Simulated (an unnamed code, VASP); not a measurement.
## Si in VASP and in the unnamed code

The input INCAR:

```
ALGO = Normal
EDIFF = 1E-7
ENCUT = 520
GGA = CA
ISIF = 2
ISMEAR = 0
LASPH = True
LCHARG = True
LELF = True
LREAL = False
LVHAR = True
LWAVE = False
NBANDS = 16
NELM = 80
PREC = Accurate
SIGMA = 0.03
```

The input KPOINTS:

```
k-points
0
Gamma
  12 12 6
```

File POSCAR:

```
Si
1.0
    3.5775365161      0.0000000000      0.0000000000
   -1.7887682581      3.0982375059      0.0000000000
    0.0000000000      0.0000000000      7.1014099845
Si
4
Direct
    0.3333333333      0.6666666667      0.0868883759
    0.6666666667      0.3333333333      0.5868883759
    0.3333333333      0.6666666667      0.4131116241
    0.6666666667      0.3333333333      0.9131116241
```

Input for the unnamed code:

```yaml
crystal:
  lattice:
    - [3.5775365161, 0.0, 0.0]
    - [-1.7887682581, 3.0982375059, 0.0]
    - [0.0, 0.0, 7.1014099845]
  atoms:
    - { symbol: Si, position: [0.3333333333, 0.6666666667, 0.0868883759] }
    - { symbol: Si, position: [0.6666666667, 0.3333333333, 0.5868883759] }
    - { symbol: Si, position: [0.3333333333, 0.6666666667, 0.4131116241] }
    - { symbol: Si, position: [0.6666666667, 0.3333333333, 0.9131116241] }
basis:
  ecutwfc: 420
kpoints:
  mp_grid: { grid: [12, 12, 6] }
hamiltonian:
  xc: lda
  pseudopotentials: { kind: paw, paw: { folder: soft_1 } }
scf:
  occupations: { method: gaussian, width: 0.03 }
output:
  forces: true
  stress: true
  eigenvalues: true
```

Alike in both runs: task single point; functional LDA; k mesh 12 × 12 × 6; occupations gaussian, width 0.03 eV; no spin polarisation.

```csv
,VASP,unnamed code
version,VASP 6.6.1,unnamed code
potentials or method,"VASP PAW LDA potentials, release 64 (Si), cutoff 520 eV","scalar-relativistic, plane waves, PAW"
valence electrons in the cell,16,16
```

```tsv
	VASP	unnamed code	unnamed code less VASP
gap on the k mesh at the Fermi level (eV)	none	none	-
pressure (GPa)	-3.6	-3.7	-0.04
traceless stress, the component that is largest in VASP (GPa)	-11.21	-11.17	+0.044
rms of the force components (eV/Å)	1.207	1.214	+0.0067
```

LDA's correlation is that of Perdew and Zunger in VASP and of Perdew and Wang (1992) in the unnamed code. Atom by atom the forces differ by 0.007 eV/Å (rms over components). A gap of «none» marks a metal or a gap that the smearing closes.

Time and hardware:

|  | VASP | unnamed code |
| --- | --- | --- |
| wall time | not given | 4.3 s |
| run on | 1 core | 2 threads |
| processor | Intel Xeon Platinum 8488C (Sapphire Rapids) | Arm Neoverse N1 |
| launch command | `mpirun -np 1 vasp_std > vasp.out` | `dft run input.yaml --threads 2 --pin off --max-ram 4096MiB --backend cpu --events-out ev --progress --plain --runs-dir out` |

Each run was timed once on a host shared with other jobs, which can slow it. A time includes anything else that the run computed. The unnamed code was a development build. These times show the scale of the cost.
